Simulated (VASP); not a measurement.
Crystal: PbO2.

```
Pb O
1.0
     4.99496    0.00000    0.00000
     0.00000    4.99496    0.00000
     0.00000    0.00000    3.40900
Pb O
2 4
Direct
  0.00000 0.00000 0.00000
  0.50000 0.50000 0.50000
  0.30743 0.30743 0.00000
  0.19257 0.80743 0.50000
  0.80743 0.19257 0.50000
  0.69257 0.69257 0.00000
```

```yaml
Program: VASP 6.6.1
Task: relaxation of cell and atoms
Functional: PBE
Potentials_or_basis: VASP PAW PBE potentials, release 64 (Pb_d, O)
Cutoff: 600 eV
k_mesh: 8 × 8 × 10
Occupations: gaussian, width 0.01 eV
Spin: no spin polarisation
```

At the start: pressure 5.9 GPa; volume 14.18 Å³/atom.

Problem. Where does the relaxation end?

Solution. Over 10 steps the energy falls by 11.0 meV/atom and the volume is 14.83 Å³/atom (+4.6 %); space group P4_2/mnm (No. 136, to 0.1 Å) before and after.

The path:
| step | energy change (eV) | largest force (eV/Å) | pressure (GPa) | volume (Å³) |
| --- | --- | --- | --- | --- |
| 1 | 0.0000 | 0.0514 | 5.86 | 85.05 |
| 2 | -0.0303 | 0.1281 | -3.52 | 91.59 |
| 3 | -0.0641 | 0.0639 | 0.04 | 88.71 |
| 4 | -0.0641 | 0.0622 | 0.14 | 88.64 |
| 5 | -0.0653 | 0.0261 | 0.12 | 88.74 |
| 6 | -0.0657 | 0.0421 | 0.08 | 88.93 |
| 7 | -0.0658 | 0.0208 | 0.09 | 88.87 |
| 8 | -0.0660 | 0.0070 | -0.07 | 89.00 |
| 9 | -0.0660 | 0.0058 | -0.08 | 89.01 |
| 10 | -0.0660 | 0.0015 | 0.01 | 88.96 |

Final structure:
```cif
data_structure
_symmetry_space_group_name_H-M 'P 1'
_symmetry_Int_Tables_number 1
_cell_length_a 5.0804
_cell_length_b 5.0804
_cell_length_c 3.4466
_cell_angle_alpha 90.000
_cell_angle_beta 90.000
_cell_angle_gamma 90.000
_cell_volume 88.96
loop_
_atom_site_label
_atom_site_type_symbol
_atom_site_fract_x
_atom_site_fract_y
_atom_site_fract_z
_atom_site_occupancy
Pb1 Pb 0.00000 0.00000 0.00000 1
Pb2 Pb 0.50000 0.50000 0.50000 1
O1 O 0.30789 0.30789 0.00000 1
O2 O 0.19211 0.80789 0.50000 1
O3 O 0.80789 0.19211 0.50000 1
O4 O 0.69211 0.69211 0.00000 1
```

Run time: the PBE cell relaxation behind this (6 atoms in its input) needed 14 min (wall time) on one MPI rank of AMD EPYC 9R45 (Zen 5). The command was `mpirun -np 1 vasp_std > vasp.out`. The host was shared with other jobs, which can slow a run.
